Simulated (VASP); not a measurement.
# B (Im-3m) in VASP: notebook

Runs on B. Level: PBE. Tasks: electric field gradients.

Program: VASP 6.6.1. These are calculated values, not measurements. Logs are shortened: lines on timing, memory, paths and dates and some standing lists are left out, and cuts for length are marked.

### 1 The cell of the first run

Symmetry: Im-3m, No. 229, cubic system. The conventional cell has a = 2.338 Å, b = 2.338 Å, c = 2.338 Å, α = 90.00°, β = 90.00°, γ = 90.00°. B (site symmetry m-3m) has 14 B at 2.02 to 2.34 Å within 2.7 Å.

This isn't the form of B at room conditions, which is rhombohedral.

### 2 Electric field gradients, PBE (6.39 Å³/atom)

INCAR

```
SYSTEM = B
ALGO     = Normal         ! electronic algorithm
EDIFF    = 1E-8           ! SCF threshold, eV
ENCUT    = 420            ! plane-wave cutoff, eV
GGA      = PE             ! functional
GGA_COMPAT= .FALSE.      
ISIF     = 2              ! what is computed and relaxed
ISMEAR   = -1             ! smearing method
LASPH    = .TRUE.         ! aspherical terms in the spheres
LCHARG   = .FALSE.        ! write CHGCAR
LEFG     = .TRUE.       
LREAL    = .FALSE.        ! projectors in reciprocal space
LWAVE    = .FALSE.        ! write WAVECAR
NBANDS   = 8              ! bands
NELM     = 120            ! most SCF steps
PREC     = Accurate       ! precision mode
SIGMA    = 0.08           ! smearing width, eV
```

KPOINTS

```
k-points
0
G
  18 18 18
  0 0 0
```

POSCAR

```
B
1.0
   -1.1689838176      1.1689838176      1.1689838176
    1.1689838176     -1.1689838176      1.1689838176
    1.1689838176      1.1689838176     -1.1689838176
B
1
Direct
    0.0000000000      0.0000000000      0.0000000000
```

Potentials or basis: VASP PAW PBE potentials, release 64 (B).

Run with:

```bash
> cat potpaw_PBE.64/B/POTCAR > POTCAR
> mpirun -np 1 vasp_std > vasp.out
```

OUTCAR:

```text
SYSTEM = B
   EDIFF = 1E-8
   ENCUT = 420
   GGA = PE
   ISIF = 2
   ISMEAR = -1
   LASPH = .TRUE.
   LREAL = .FALSE.
   NELM = 120
   PREC = Accurate

 ion  position               nearest neighbor table
   1  0.000  0.000  0.000-

  LATTYP: Found a body centered cubic cell.
 ALAT       =     2.3379676352

  Lattice vectors:

 A1 = (  -1.1689838176,   1.1689838176,   1.1689838176)
 A2 = (   1.1689838176,  -1.1689838176,   1.1689838176)
 A3 = (   1.1689838176,   1.1689838176,  -1.1689838176)

Analysis of symmetry for initial positions (statically):
=====================================================================
 Subroutine PRICEL returns:
 Original cell was already a primitive cell.

 Routine SETGRP: Setting up the symmetry group for a
 body centered cubic supercell.

 Subroutine GETGRP returns: Found 48 space group operations
 (whereof 48 operations were pure point group operations)
 out of a pool of 48 trial point group operations.

The static configuration has the point symmetry O_h .

Analysis of symmetry for dynamics (positions and initial velocities):
=====================================================================
 Subroutine PRICEL returns:
 Original cell was already a primitive cell.

 Routine SETGRP: Setting up the symmetry group for a
 body centered cubic supercell.

 Subroutine GETGRP returns: Found 48 space group operations
 (whereof 48 operations were pure point group operations)
 out of a pool of 48 trial point group operations.

The dynamic configuration has the point symmetry O_h .

 Subroutine INISYM returns: Found 48 space group operations
 (whereof 48 operations are pure point group operations),
 and found     1 'primitive' translations

----------------------------------------------------------------------------------------

                                     Primitive cell

  volume of cell :       6.3898

  direct lattice vectors                    reciprocal lattice vectors
    -1.168983818  1.168983818  1.168983818     0.000000000  0.427721918  0.427721918
     1.168983818 -1.168983818  1.168983818     0.427721918  0.000000000  0.427721918
     1.168983818  1.168983818 -1.168983818     0.427721918  0.427721918  0.000000000

  length of vectors
     2.024739365  2.024739365  2.024739365     0.604890137  0.604890137  0.604890137

  position of ions in fractional coordinates (direct lattice)
     0.000000000  0.000000000  0.000000000

  ion indices of the primitive-cell ions
   primitive index   ion index
                 1           1

----------------------------------------------------------------------------------------

 KPOINTS: k-points

Automatic generation of k-mesh.
 Grid dimensions read from file:
 generate k-points for:   18   18   18

 Generating k-lattice:

  Cartesian coordinates                     Fractional coordinates (reciprocal lattice)
     0.000000000  0.023762329  0.023762329     0.055555556  0.000000000  0.000000000
     0.023762329  0.000000000  0.023762329     0.000000000  0.055555556  0.000000000
     0.023762329  0.023762329  0.000000000     0.000000000  0.000000000  0.055555556

  Length of vectors
     0.033605008  0.033605008  0.033605008

  Shift w.r.t. Gamma in fractional coordinates (k-lattice)
     0.000000000  0.000000000  0.000000000

 Subroutine IBZKPT returns following result:
 ===========================================

 Found    195 irreducible k-points:

 Following reciprocal coordinates:
            Coordinates               Weight
  0.000000  0.000000  0.000000      1.000000
  0.055556  0.000000  0.000000     12.000000
  0.111111  0.000000  0.000000     12.000000
  0.166667  0.000000  0.000000     12.000000
  0.222222  0.000000  0.000000     12.000000
  0.277778  0.000000  0.000000     12.000000
[... 16 lines left out ...]
  0.333333  0.111111  0.000000     48.000000
  0.388889  0.111111 -0.000000     48.000000
 [... further k-points ...]
   k-points           NKPTS =    195   k-points in BZ     NKDIM =    195   number of bands    NBANDS=      8
   number of dos      NEDOS =    301   number of ions     NIONS =      1
   total plane-waves  NPLWV =   2744
   dimension x,y,z NGX =    14 NGY =   14 NGZ =   14
   dimension x,y,z NGXF=    28 NGYF=   28 NGZF=   28
   ions per type =               1
   NGX,Y,Z   is equivalent  to a cutoff of  11.50, 11.50, 11.50 a.u.
   NGXF,Y,Z  is equivalent  to a cutoff of  22.99, 22.99, 22.99 a.u.
 SYSTEM =  B
   PREC   = accura    normal or accurate (medium, high low for compatibility)
   ISTART =      0    job   : 0-new  1-cont  2-samecut
   ICHARG =      2    charge: 1-file 2-atom 10-const
   ISPIN  =      1    spin polarized calculation?
   LNONCOLLINEAR =      F non collinear calculations
   LSORBIT =      F    spin-orbit coupling
   LASPH  =      T    aspherical Exc in radial PAW
   ENCUT  =  420.0 eV  30.87 Ry    5.56 a.u.   3.38  3.38  3.38*2*pi/ulx,y,z
   NELM   =    120;   NELMIN=  2; NELMDL= -5     # of ELM steps
   EDIFF  = 0.1E-07   stopping-criterion for ELM
   LREAL  =      F    real-space projection
   EDIFFG = 0.1E-06   stopping-criterion for IOM
   NSW    =      0    number of steps for IOM
   IBRION =     -1    ionic relax: 0-MD 1-quasi-New 2-CG
   NFREE  =      0    steps in history (QN), initial steepest desc. (CG)
   ISIF   =      2    stress and relaxation
   ISYM   =      2    0-nonsym 1-usesym 2-fastsym
   POTIM  = 0.5000    time-step for ionic-motion
   TEBEG  =    0.0;   TEEND  =   0.0 temperature during run
   PSTRESS=    0.0 pullay stress
   NELECT =       3.0000    total number of electrons
   NUPDOWN=      -1.0000    fix difference up-down
   EMIN   =  10.00;   EMAX   =-10.00  energy-range for DOS
   EFERMI =   0.00;   METHOD = LEGACY
   ISMEAR =    -1;   SIGMA  =   0.08  broadening in eV -4-tet -1-fermi 0-gaus
   EFERMI_NEDOS =   21; number of points for ismear=-14 and -15
   IALGO  =     38    algorithm
   IMIX   =      4    mixing-type and parameters
     AMIX     =   0.40;   BMIX     =  1.00
     AMIX_MAG =   1.60;   BMIX_MAG =  1.00
  volume/ion in A,a.u.               =       6.39        43.12
  Fermi-wavevector in a.u.,A,eV,Ry     =   1.272390  2.404468 22.027494  1.618975
  Thomas-Fermi vector in A             =   2.405271
   LORBIT       =      0    0 simple, 1 ext, 2 COOP (PROOUT), +10 PAW based schemes
   GGA     = PE    functional components
   LHFCALC =     F    Hartree Fock is set to
   AEXX    =    0.0000 exact exchange contribution
   IVDW    =     0    specifies the selected vdW correction
   LEPSILON=     F    determine dielectric tensor
   LRPA    =     F    only Hartree local field effects (RPA)
 non-spin polarized calculation
  energy-cutoff  :      420.00
  volume of cell :        6.39
 maximum number of plane-waves:       140
 NGX is ok and might be reduce to    14
   NGX =  7   NGY =  7   NGZ =  7

 number of electron       3.0000000 magnetization

 Free energy of the ion-electron system (eV)
  ---------------------------------------------------
  ext. energy  EPLUGINS =         0.00000000
  ---------------------------------------------------
  free energy    TOTEN  =        -4.98739281 eV

  energy without entropy =       -4.98191617  energy(sigma->0) =       -4.98465449

 E-fermi :   9.5223     XC(G=0): -12.6935

 val. band max:        9.4946357407   @ k =  -0.2778   0.5000   0.0556
 cond. band min:       9.5358431088   @ k =  -0.3889  -0.3889   0.1667
 fundamental gap:      0.0412073681
 Fermi energy:         9.5222574206

 k-point     1 :       0.0000    0.0000    0.0000
  band No.  band energies     occupation
      1      -8.6566      2.00000
      2      24.5085      0.00000
      3      24.5085      0.00000
      4      24.5085      0.00000
      5      42.5677      0.00000
      6      42.5677      0.00000
      7      42.5677      0.00000
      8      46.3395      0.00000

 k-point     2 :       0.0556    0.0000    0.0000
  band No.  band energies     occupation
      1      -8.5197      2.00000
      2      24.0669      0.00000
      3      24.1799      0.00000
      4      24.4282      0.00000
      5      41.2544      0.00000
      6      41.3401      0.00000
      7      43.2162      0.00000
      8      44.7733      0.00000
[... 221 lines left out ...]
 k-point    23 :       0.3333    0.1111    0.0000
  band No.  band energies     occupation
      1      -1.6654      2.00000
      2       9.0292      1.99580
      3      16.8108      0.00000
      4      20.6634      0.00000
      5      34.0810      0.00000
      6      35.3836      0.00000
      7      45.7833      0.00000
      8      49.9056      0.00000

 k-point    24 :       0.3889    0.1111   -0.0000
  band No.  band energies     occupation
      1       0.1125      2.00000
      2       6.5004      2.00000
      3      16.4248      0.00000
      4      20.3700      0.00000
      5      33.7793      0.00000
      6      35.5850      0.00000
      7      46.8428      0.00000
      8      48.8260      0.00000

 [... further k-points ...]

------------------------ aborting loop because EDIFF is reached ----------------------------------------

  FORCE on cell =-STRESS in cart. coord.  units (eV):
  Direction    XX          YY          ZZ          XY          YZ          ZX
  --------------------------------------------------------------------------------------
  -------------------------------------------------------------------------------------
  Total       -0.3263207     -0.3263207     -0.3263207     -0.0000000      0.0000000      0.0000000
  in kB      -81.8219193    -81.8219193    -81.8219193     -0.0000000      0.0000000      0.0000000
  external PRESSURE =     -81.8219193 kB  Pullay stress =       0.0000000 kB

 VOLUME and BASIS-vectors are now :
 -----------------------------------------------------------------------------
  energy-cutoff  :      420.00
  volume of cell :        6.39
      direct lattice vectors                 reciprocal lattice vectors
    -1.168983818  1.168983818  1.168983818     0.000000000  0.427721918  0.427721918
     1.168983818 -1.168983818  1.168983818     0.427721918  0.000000000  0.427721918
     1.168983818  1.168983818 -1.168983818     0.427721918  0.427721918  0.000000000

 POSITION                                       TOTAL-FORCE (eV/Angst)
 -----------------------------------------------------------------------------------
      0.00000      0.00000      0.00000         0.000000      0.000000     -0.000000
 -----------------------------------------------------------------------------------
    total drift:                               -0.000000      0.000000      0.000000

  FREE ENERGIE OF THE ION-ELECTRON SYSTEM (eV)
  ---------------------------------------------------
  free  energy   TOTEN  =        -4.9873928147 eV

  energy  without entropy=       -4.9819161676  energy(sigma->0) =       -4.98465449

 Electric field gradients (V/A^2)
---------------------------------------------------------------------
 ion       V_xx      V_yy      V_zz      V_xy      V_xz      V_yz
---------------------------------------------------------------------
   1      -0.000    -0.000    -0.000     0.000     0.000     0.000
---------------------------------------------------------------------

 Electric field gradients after diagonalization (V/A^2)
 (convention: |V_zz| > |V_xx| > |V_yy|)
----------------------------------------------------------------------
 ion       V_xx      V_yy      V_zz     asymmetry (V_yy - V_xx)/ V_zz
----------------------------------------------------------------------
   1      -0.000    -0.000     0.000       0.000
----------------------------------------------------------------------

           NMR quadrupolar parameters

 Cq : quadrupolar parameter    Cq=e*Q*V_zz/h
 eta: asymmetry parameters     (V_yy - V_xx)/ V_zz
 Q  : nuclear electric quadrupole moment in mb (millibarn)
----------------------------------------------------------------------
 ion       Cq(MHz)       eta       Q (mb)
----------------------------------------------------------------------
   1       0.000       0.000       1.000
----------------------------------------------------------------------
```

It took 7.6 s on 1 thread of Intel Xeon (Emerald Rapids), shared host; peak memory 0.11 GiB.

Results:

- Free energy: -4.9874 eV
- Pressure: -8.2 GPa
- Band gap on the k mesh: zero (an odd number of electrons rules out a gap without spin polarisation)
- Largest electric field gradient by atom: under 0.05 V/Å² on every atom

Caveat: the cell stands under tension; an odd number of electrons without spin polarisation forces a metal; a magnetic or distorted state may lie lower.

### 3 Electric field gradients, PBE, non-collinear spin, zero start, spin-orbit coupling

This run uses another cell than the first one, of 6.14 Å³/atom.

INCAR

```
SYSTEM = B
  ALGO = Normal
  EDIFF = 1E-8
  ENCUT = 420
  GGA = PE
  GGA_COMPAT = .False.
  ISIF = 2
  ISMEAR = 0
  LASPH = .True.
  LCHARG = .False.
  LEFG = .True.
  LNONCOLLINEAR = .True.
  LORBIT = 11
  LORBMOM = .True.
  LREAL = .False.
  LSORBIT = .True.
  LWAVE = .False.
  MAGMOM = 0 0 0
  NBANDS = 14
  NELM = 200
  PREC = Accurate
  SIGMA = 0.05
```

KPOINTS

```
k-points
0
Gamma
  18 18 18
  0 0 0
```

POSCAR

```
B
1.0
   -1.1538004910      1.1538004910      1.1538004910
    1.1538004910     -1.1538004910      1.1538004910
    1.1538004910      1.1538004910     -1.1538004910
B
1
Direct
    0.0000000000      0.0000000000      0.0000000000
```

Potentials or basis: VASP PAW PBE potentials, release 64 (B).

Run with:

```bash
> cat potpaw_PBE.64/B/POTCAR > POTCAR
> mpirun -np 1 vasp_ncl > vasp.out
```

OUTCAR:

```text
SYSTEM = B
   EDIFF = 1E-8
   ENCUT = 420
   GGA = PE
   ISIF = 2
   ISMEAR = 0
   LASPH = .True.
   LNONCOLLINEAR = .True.
   LORBIT = 11
   LREAL = .False.
   LSORBIT = .True.
   NELM = 200
   PREC = Accurate

 ion  position               nearest neighbor table
   1  0.000  0.000  0.000-

  LATTYP: Found a body centered cubic cell.
 ALAT       =     2.3076009820

  Lattice vectors:

 A1 = (  -1.1538004910,   1.1538004910,   1.1538004910)
 A2 = (   1.1538004910,  -1.1538004910,   1.1538004910)
 A3 = (   1.1538004910,   1.1538004910,  -1.1538004910)

Analysis of symmetry for initial positions (statically):
=====================================================================
 Subroutine PRICEL returns:
 Original cell was already a primitive cell.

 Routine SETGRP: Setting up the symmetry group for a
 body centered cubic supercell.

 Subroutine GETGRP returns: Found 48 space group operations
 (whereof 48 operations were pure point group operations)
 out of a pool of 48 trial point group operations.

The static configuration has the point symmetry O_h .

Analysis of symmetry for dynamics (positions and initial velocities):
=====================================================================
 Subroutine PRICEL returns:
 Original cell was already a primitive cell.

 Routine SETGRP: Setting up the symmetry group for a
 body centered cubic supercell.

 Subroutine GETGRP returns: Found 48 space group operations
 (whereof 48 operations were pure point group operations)
 out of a pool of 48 trial point group operations.

The dynamic configuration has the point symmetry O_h .

Analysis of structural, dynamic, and magnetic symmetry:
=====================================================================
 Subroutine PRICEL returns:
 Original cell was already a primitive cell.

[... 604 lines left out ...]

 Electric field gradients (V/A^2)
---------------------------------------------------------------------
 ion       V_xx      V_yy      V_zz      V_xy      V_xz      V_yz
---------------------------------------------------------------------
   1       0.000     0.000     0.000     0.000     0.000     0.000
---------------------------------------------------------------------

 Electric field gradients after diagonalization (V/A^2)
 (convention: |V_zz| > |V_xx| > |V_yy|)
----------------------------------------------------------------------
 ion       V_xx      V_yy      V_zz     asymmetry (V_yy - V_xx)/ V_zz
----------------------------------------------------------------------
   1      -0.000    -0.000     0.000       0.000
----------------------------------------------------------------------

           NMR quadrupolar parameters

 Cq : quadrupolar parameter    Cq=e*Q*V_zz/h
 eta: asymmetry parameters     (V_yy - V_xx)/ V_zz
 Q  : nuclear electric quadrupole moment in mb (millibarn)
----------------------------------------------------------------------
 ion       Cq(MHz)       eta       Q (mb)
----------------------------------------------------------------------
   1       0.000       0.000       1.000
----------------------------------------------------------------------

 orbital moment (x)

 # of ion     p       tot
 --------------------------------
  1         0.000   0.000
 --------------------------------
            0.000   0.000

 orbital moment (y)

 # of ion     p       tot
 --------------------------------
  1         0.000   0.000
 --------------------------------
            0.000   0.000

 orbital moment (z)

 # of ion     p       tot
 --------------------------------
  1         0.000   0.000
 --------------------------------
            0.000   0.000

 Spin-Orbit-Coupling matrix elements

 Ion:    1  E_soc:     -0.0000026
 l=   1
     0.0000000    -0.0000004    -0.0000004
    -0.0000004     0.0000000    -0.0000004
    -0.0000004    -0.0000004     0.0000000
 l=   2
     0.0000000     0.0000000     0.0000000     0.0000000     0.0000000
     0.0000000     0.0000000     0.0000000     0.0000000     0.0000000
     0.0000000     0.0000000     0.0000000     0.0000000     0.0000000
     0.0000000     0.0000000     0.0000000     0.0000000     0.0000000
     0.0000000     0.0000000     0.0000000     0.0000000     0.0000000
 l=   3
     0.0000000     0.0000000     0.0000000     0.0000000     0.0000000     0.0000000     0.0000000
     0.0000000     0.0000000     0.0000000     0.0000000     0.0000000     0.0000000     0.0000000
     0.0000000     0.0000000     0.0000000     0.0000000     0.0000000     0.0000000     0.0000000
     0.0000000     0.0000000     0.0000000     0.0000000     0.0000000     0.0000000     0.0000000
     0.0000000     0.0000000     0.0000000     0.0000000     0.0000000     0.0000000     0.0000000
     0.0000000     0.0000000     0.0000000     0.0000000     0.0000000     0.0000000     0.0000000
     0.0000000     0.0000000     0.0000000     0.0000000     0.0000000     0.0000000     0.0000000

 total charge

# of ion       s       p       d       tot
------------------------------------------
    1        0.672   1.056   0.000   1.728

 magnetization (x)

# of ion       s       p       d       tot
------------------------------------------
    1       -0.000   0.000   0.000  -0.000

 magnetization (y)

# of ion       s       p       d       tot
------------------------------------------
    1        0.000   0.000   0.000   0.000

 magnetization (z)

# of ion       s       p       d       tot
------------------------------------------
    1       -0.000   0.000   0.000  -0.000
```

stdout:

```text
POSCAR found type information on POSCAR B
 POSCAR found :  1 types and       1 ions
 scaLAPACK will be used
 LDA part: xc-table for (Slater+PW92), standard interpolation
 POSCAR, INCAR and KPOINTS ok, starting setup
 FFT: planning ... GRIDC
 FFT: planning ... GRID_SOFT
 FFT: planning ... GRID
 WAVECAR not read
 entering main loop
ion   1
```

Wall time 16 s (1 thread of Intel Xeon 8481C, shared host); peak memory 0.13 GiB.

Results:

| Quantity | Value |
| --- | --- |
| Free energy | -4.9915 eV |
| Pressure | -0.2 GPa |
| Net moment | 0.00 μB per cell |
| Largest electric field gradient by atom | under 0.05 V/Å² on every atom |
| Valence electrons inside the program's atomic spheres | B 1.73 |

Moments on the atoms (μB; x, y, z):
```
B   0.00 0.00 0.00
```

[end of part 1 of 2]

The gap in the log of VASP goes by the Fermi energy; the results here count the filled bands.